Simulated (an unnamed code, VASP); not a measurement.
WS2 in VASP and in the unnamed code

File INCAR:

```
SYSTEM = WS2
ALGO = Normal
EDIFF = 1E-7
EDIFFG = -0.01
ENCUT = 600
GGA = RP
IBRION = 2
ISIF = 3
ISMEAR = -1
IVDW = 13
LASPH = .TRUE.
LCHARG = .FALSE.
LREAL = .FALSE.
LWAVE = .FALSE.
NELM = 80
NSW = 60
PREC = Accurate
SIGMA = 0.05
```

KPOINTS

```
k-points
0
G
  10 10 3
  0 0 0
```

POSCAR

```
WS2
1.0
    3.1800000000      0.0000000000      0.0000000000
   -1.5900000000      2.7539607840      0.0000000000
    0.0000000000      0.0000000000     12.5000000000
W S
2 4
Direct
    0.6666666667      0.3333333333      0.7500000000
    0.3333333333      0.6666666667      0.2500000000
    0.6666666667      0.3333333333      0.3750000000
    0.3333333333      0.6666666667      0.8750000000
    0.6666666667      0.3333333333      0.1250000000
    0.3333333333      0.6666666667      0.6250000000
```

Contents of input.yaml:

```yaml
crystal:
  lattice:
    - [3.18, 0.0, 0.0]
    - [-1.59, 2.753960784, 0.0]
    - [0.0, 0.0, 12.5]
  atoms:
    - { symbol: W, position: [0.6666666667, 0.3333333333, 0.75] }
    - { symbol: W, position: [0.3333333333, 0.6666666667, 0.25] }
    - { symbol: S, position: [0.6666666667, 0.3333333333, 0.375] }
    - { symbol: S, position: [0.3333333333, 0.6666666667, 0.875] }
    - { symbol: S, position: [0.6666666667, 0.3333333333, 0.125] }
    - { symbol: S, position: [0.3333333333, 0.6666666667, 0.625] }
hamiltonian:
  xc: rpbe
  pseudopotentials: { kind: paw }
  dispersion: d4
kpoints:
  mp_grid: { grid: [10, 10, 3] }
scf:
  occupations: { method: fermi_dirac, width: 0.05 }
output:
  forces: true
  stress: true
  write_density: true
  write_potential: true
  elf: true
  volumetric_format: npy
relax:
  f_tol: 0.01
  max_steps: 40
  cell: { stress_tol: 0.05 }
```

Alike in both runs: task relaxation of cell and atoms; functional RPBE; dispersion D4; k mesh 10 × 10 × 3; occupations fermi-dirac, width 0.05 eV; no spin polarisation.

|  | VASP | unnamed code |
| --- | --- | --- |
| version | VASP 6.6.1 | unnamed code |
| potentials or method | VASP PAW PBE potentials, release 64 (W_sv, S) | unnamed-code PAW |
| plane-wave cutoff (eV) | 600 | 420 |
| valence electrons in the cell | 52 | 52 |

The unnamed code gave:

* gap on the k mesh at the Fermi level, each at its own relaxed structure (eV): 0.83
* relaxed volume (Å³/atom): 16.75
* relaxed length of the cell vector where the two differ most in proportion (Å): 11.815

**Question.** Estimate VASP's values.

**Answer.** gap on the k mesh at the Fermi level, each at its own relaxed structure (eV): 0.85; relaxed volume (Å³/atom): 16.73; relaxed length of the cell vector where the two differ most in proportion (Å): 11.808.

VASP's potentials were made for PBE, not for RPBE.

Spin-orbit coupling is off throughout. Noted on the unnamed code's run: odd divisions of the mesh miss points on the zone boundary, where band edges often lie, so the gap on the mesh can be too wide; the plane-wave basis is chosen anew once the cell has moved, so the energies of steps on either side of that aren't comparable.

Cost of the runs:

- unnamed code: 45 s of wall time on 2 threads of an Intel Xeon at 2.5 GHz (Skylake/Cascade Lake), started by `dft run input.yaml --threads 2 --pin off --max-ram 5632MiB --backend cpu --events-out ev --progress --plain --runs-dir out`.

Each run was timed once on a shared host, so it is rough. The unnamed code's time covers its whole relaxation, of 7 steps. The unnamed code was a development build. These times show the scale of the cost.
